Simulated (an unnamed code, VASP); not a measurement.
## One calculation of HfMo14, two programs

The input INCAR:

```
SYSTEM = HfMo14
  PREC = Accurate
  ENCUT = 400
  EDIFF = 1E-6
  ISMEAR = 1
  SIGMA = 0.1
  LREAL = .FALSE.
  LASPH = .TRUE.
  NELM = 120
  ALGO = Normal
  ISIF = 2
  LWAVE = .FALSE.
  LCHARG = .FALSE.
  GGA = PS
  NBANDS = 116
  GGA_COMPAT = .FALSE.
```

Contents of KPOINTS:

```
Automatic mesh
0
G
  3 3 3
  0 0 0
```

The input POSCAR:

```
HfMo14
1.0
    6.3226243300      0.0000000000      0.0000000000
    0.0000000000      6.3226243300      0.0000000000
    0.0000000000      0.0000000000      6.3226243300
Mo Hf
14 1
Direct
   -0.0017772600     -0.0028039400     -0.0021548400
    0.0044337500      0.0036526000      0.4998501000
    0.2398130400      0.2386918700      0.7683854200
    0.0046967400      0.4995922200      0.0042341200
    0.2396682600      0.7678614900      0.2390632900
   -0.0223460400      0.5059952500      0.5066814600
    0.2461083600      0.7410891200      0.7414775600
    0.5003083300      0.0036198000      0.0038845700
    0.7685798100      0.2388230700      0.2393928300
    0.5067559600     -0.0224718900      0.5062201700
    0.7421464800      0.2453723200      0.7417246100
    0.5071341500      0.5059529000     -0.0228552000
    0.7420397400      0.7411697000      0.2456917900
    0.7483284000      0.7476124200      0.7477494500
    0.3730240100      0.3728110400      0.3727264100
```

Input for the unnamed code:

```yaml
crystal:
  lattice:
    - [6.32262433, 0.0, 0.0]
    - [0.0, 6.32262433, 0.0]
    - [0.0, 0.0, 6.32262433]
  atoms:
    - { symbol: Mo, position: [-0.00177726, -0.00280394, -0.00215484] }
    - { symbol: Hf, position: [0.37302401, 0.37281104, 0.37272641] }
    - { symbol: Mo, position: [0.00443375, 0.0036526, 0.4998501] }
    - { symbol: Mo, position: [0.23981304, 0.23869187, 0.76838542] }
    - { symbol: Mo, position: [0.00469674, 0.49959222, 0.00423412] }
    - { symbol: Mo, position: [0.23966826, 0.76786149, 0.23906329] }
    - { symbol: Mo, position: [-0.02234604, 0.50599525, 0.50668146] }
    - { symbol: Mo, position: [0.24610836, 0.74108912, 0.74147756] }
    - { symbol: Mo, position: [0.50030833, 0.0036198, 0.00388457] }
    - { symbol: Mo, position: [0.76857981, 0.23882307, 0.23939283] }
    - { symbol: Mo, position: [0.50675596, -0.02247189, 0.50622017] }
    - { symbol: Mo, position: [0.74214648, 0.24537232, 0.74172461] }
    - { symbol: Mo, position: [0.50713415, 0.5059529, -0.0228552] }
    - { symbol: Mo, position: [0.74203974, 0.7411697, 0.24569179] }
    - { symbol: Mo, position: [0.7483284, 0.74761242, 0.74774945] }
basis:
  ecutwfc: 420
  xc_grid: 2
hamiltonian:
  xc: pbesol
  pseudopotentials: { kind: paw, paw: { folder: soft_1 } }
kpoints:
  mp_grid: { grid: [3, 3, 3] }
scf:
  occupations: { method: methfessel_paxton, width: 0.1 }
  max_iter: 190
output:
  forces: true
  eigenvalues: true
checkpoint:
  write: "../q0.top.pbesol.run"
  compress: false
  write_wavefunctions: false
  write_every: 100000
```

Alike in both runs: task single point; functional PBEsol; k mesh 3 × 3 × 3; occupations methfessel-paxton of order 1, width 0.1 eV; no spin polarisation.

|  | VASP | unnamed code |
| --- | --- | --- |
| version | VASP 6.6.1 | unnamed code |
| potentials or method | VASP PAW PBE potentials, release 64 (Mo_sv, Hf_pv), cutoff 400 eV | plane-wave PAW DFT |
| valence electrons in the cell | 206 | 222 |

```csv
,VASP,unnamed code,unnamed code less VASP
rms of the force components (eV/Å),0.037,0.041,+0.0040
```

VASP's potentials were made for PBE, not for PBEsol, and the unnamed code warns of the same on its side. VASP's potentials hold 206 valence electrons a cell and the unnamed code's 222, so a difference there can come from the potentials and not from the codes.

Spin-orbit coupling is off throughout.

How long it took:

|  | unnamed code | VASP |
| --- | --- | --- |
| wall time | 2.9 s | not given |
| run on | 8 threads | 1 core |
| processor | AMD EPYC 9R45 (Zen 5) | Intel Xeon 6975P-C (Granite Rapids) |
| launch command | `dft run input.yaml --threads 8 --pin off --max-ram 18841MiB --backend cpu --events-out ev --progress --plain --runs-dir out` | `mpirun -np 1 vasp_std > vasp.out` |

Each time is that of a single run on a shared host, so it is rough. A run may also have computed things that aren't shown. The unnamed code was a development build. These times show the scale of the cost.
